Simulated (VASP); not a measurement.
A run of VASP 6.6.1 is set up as follows.

The input INCAR:

```
SYSTEM = BiTe
  ALGO = Normal
  EDIFF = 1E-6
  ENCUT = 520
  GGA = PE
  ISIF = 2
  ISMEAR = 0
  LASPH = .True.
  LCHARG = .False.
  LREAL = .False.
  LWAVE = .False.
  NBANDS = 18
  NELM = 80
  PREC = Accurate
  SIGMA = 0.15
```

KPOINTS

```
k-points
0
Gamma
  12 12 12
  0 0 0
```

Contents of POSCAR:

```
BiTe
1.0
    2.4227077728      1.3987509848      3.4665700925
   -2.4227077728      1.3987509848      3.4665700925
    0.0000000000     -2.7975019696      3.4665700925
Bi Te
1 1
Direct
    0.5000000000      0.5000000000      0.5000000000
    0.0000000000      0.0000000000      0.0000000000
```

Potentials or basis: VASP PAW PBE potentials, release 64 (Bi_d, Te).

The run is started by

```bash
$ cat potpaw_PBE.64/Bi_d/POTCAR potpaw_PBE.64/Te/POTCAR > POTCAR
$ mpirun -np 1 vasp_std > vasp.out
```

Problem. Predict the band gap on the k mesh.

Solution. Zero (an odd number of electrons rules out a gap without spin polarisation).

Problem. Estimate the pressure.

Solution. -1.6 GPa.

Stress tensor (GPa, compression positive):
```
-1.68  0.00  0.00
 0.00 -1.68  0.00
 0.00  0.00 -1.57
```

Caveat: the cell differs from its parent crystal (strain +0.0450 x Voigt [0, 0, 1, 0, 0, 0]); spin-orbit coupling is left out, which moves the levels of the heavy elements; an odd number of electrons without spin polarisation forces a metal; a magnetic or distorted state may lie lower.

Timing: the PBE single point behind this (2 atoms in its input) needed 85 s (wall time) on one MPI rank of Intel Xeon 6975P-C (Granite Rapids). The host was shared with other jobs, which can slow a run.
